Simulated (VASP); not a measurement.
Zn:

```
CELL_PARAMETERS angstrom
2.67000 0.00000 0.00000
-1.33500 2.31229 0.00000
0.00000 0.00000 4.96600
ATOMIC_POSITIONS crystal
Zn 0.33333 0.66667 0.25000
Zn 0.66667 0.33333 0.75000
```

* Program: VASP 6.6.1
* Task: relaxation of cell and atoms
* Functional: LDA
* Potentials or basis: VASP PAW LDA potentials, release 64 (Zn)
* Cutoff: 500 eV
* k mesh: 10 × 10 × 5
* Occupations: fermi-dirac, width 0.05 eV
* Spin: no spin polarisation

At the start: pressure -8.8 GPa; volume 15.33 Å³/atom.

**Question.** Where does the relaxation end?

**Answer.** Over 6 steps the energy falls by 50.6 meV/atom and the volume is 13.72 Å³/atom (-10.5 %); space group P6_3/mmc (No. 194, to 0.1 Å) before and after.

The path:
| step | energy change (eV) | largest force (eV/Å) | pressure (GPa) | volume (Å³) |
| --- | --- | --- | --- | --- |
| 1 | 0.0000 | 0.0000 | -8.81 | 30.66 |
| 2 | -0.0963 | 0.0000 | 1.78 | 27.07 |
| 3 | -0.0994 | 0.0000 | -0.14 | 27.54 |
| 4 | -0.0993 | 0.0000 | -0.40 | 27.60 |
| 5 | -0.1008 | 0.0000 | -0.29 | 27.51 |
| 6 | -0.1011 | 0.0000 | -0.19 | 27.44 |

Final structure:
```
Zn
1.0
     2.57243    0.00000    0.00000
    -1.28622    2.22779    0.00000
     0.00000    0.00000    4.78814
Zn
2
Direct
  0.33333 0.66667 0.25000
  0.66667 0.33333 0.75000
```

Run time: the LDA cell relaxation behind this (2 atoms in its input) needed 78 s of wall time on one MPI rank of Intel Xeon (Emerald Rapids). Command: `mpirun -np 1 vasp_std > vasp.out`. The host was shared with other jobs.
